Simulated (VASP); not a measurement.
A run of VASP 6.6.1 is set up as follows.

INCAR

```
PREC = Accurate
ENCUT = 600
EDIFF = 1E-6
ISMEAR = 0
SIGMA = 0.15
LREAL = F
LASPH = T
NELM = 120
ALGO = Normal
ISIF = 2
LWAVE = F
LCHARG = T
GGA = PE
LELF = T
LVHAR = T
NBANDS = 34
GGA_COMPAT = F
```

The input KPOINTS:

```
Automatic mesh
0
Gamma
  2 2 2
```

File POSCAR:

```
Cs3TlN2
1.0
    7.5470286233     -0.0000000032      0.0000000000
   -3.7735143089      6.5359185125      0.0000000000
    0.0000000000      0.0000000000      4.0116502843
Cs Tl N
3 1 2
Direct
    0.5000000000      0.0000000000      0.5000000000
    0.5000000000      0.5000000000      0.5000000000
    0.0000000000      0.5000000000      0.5000000000
    0.0000000000      0.0000000000      0.0000000000
    0.3333333333      0.6666666667      0.0000000000
    0.6666666667      0.3333333333      0.0000000000
```

Potentials or basis: VASP PAW PBE potentials, release 64 (Cs_sv, Tl_d, N).

Launch:

```sh
$ cat potpaw_PBE.64/Cs_sv/POTCAR potpaw_PBE.64/Tl_d/POTCAR potpaw_PBE.64/N/POTCAR > POTCAR
$ mpirun -np 1 vasp_std > vasp.out
```

Problem. Estimate the band gap on the k mesh.

Solution. Zero (bands 25 and 26 overlap by 0.36 eV).

Problem. What does it give for the pressure?

Solution. 0.5 GPa.

Stress tensor (GPa, compression positive):
```
0.64 0.00 0.00
0.00 0.64 0.00
0.00 0.00 0.20
```

Caveat: the k points lie up to 0.78 Å⁻¹ apart; spin-orbit coupling is left out, which moves the levels of the heavy elements.

The PBE single point behind this (6 atoms in its input) took 77 s on one MPI rank of Intel Xeon (Emerald Rapids). The host was shared with other jobs, which can slow a run.
